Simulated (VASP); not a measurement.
Runs of VASP 6.6.1 on Zr5N. The structure is that of space group P6/mmm (No. 191), or close to it. The cells are those of the table. The cell was generated, and may not be a known phase.

| task | cell | k mesh | cutoff (eV) | gap on the mesh (eV) | pressure (GPa) | relaxed volume (Å³/atom) |
| --- | --- | --- | --- | --- | --- | --- |
| relaxation of cell and atoms | relaxed from a = 5.209, b = 5.209, c = 4.110 Å, angles 90.0, 90.0, 120.0°, 6 atoms | 6 × 6 × 4 | 600 | none | 0.0 | (a) |
| relaxation of cell and atoms | relaxed from a = 5.575, b = 5.575, c = 5.269 Å, angles 90.0, 90.0, 120.0°, 6 atoms | 12 × 12 × 8 | 600 | none | 0.0 | 23.55 |
| single point | a = 5.209, b = 5.209, c = 4.110 Å, angles 90.0, 90.0, 120.0°, 6 atoms | 6 × 6 × 4 | 520 | none | 50.6 | - |
| single point | a = 5.537, b = 5.537, c = 5.320 Å, angles 90.0, 90.0, 120.0°, 6 atoms | 12 × 12 × 8 | 520 | none | 0.0 | - |
| single point | a = 5.575, b = 5.575, c = 5.269 Å, angles 90.0, 90.0, 120.0°, 6 atoms | 6 × 6 × 4 | 520 | none | -0.1 | - |

Alike in all rows: level PBE; potentials or basis VASP PAW PBE potentials, release 64 (Zr_sv, N); no spin polarisation; smearing gaussian 0.1 eV.

Question: Fill in the values left out.

Answer: (a) 23.58.

Caveats: some runs use coarse meshes; the volume moved by over 15 % at a fixed basis, so the end points are rough (at least some runs).

A k mesh can miss the band edges, and the runs leave out spin-orbit coupling on Zr.

A gap of «none» marks levels without a gap at the run's occupations.

Wall time of the runs with 6 atoms in the input: PBE single point (3 runs), 60 s to 5.3 min each; PBE cell relaxation (2 runs), 10 to 87 min each. They ran on one MPI rank of AMD EPYC 9755 or AMD EPYC 9R45 (Zen 5). Launch command: `mpirun -np 1 vasp_std > vasp.out`. The times give a sense of scale, and aren't a controlled comparison. The hosts were shared with other jobs.
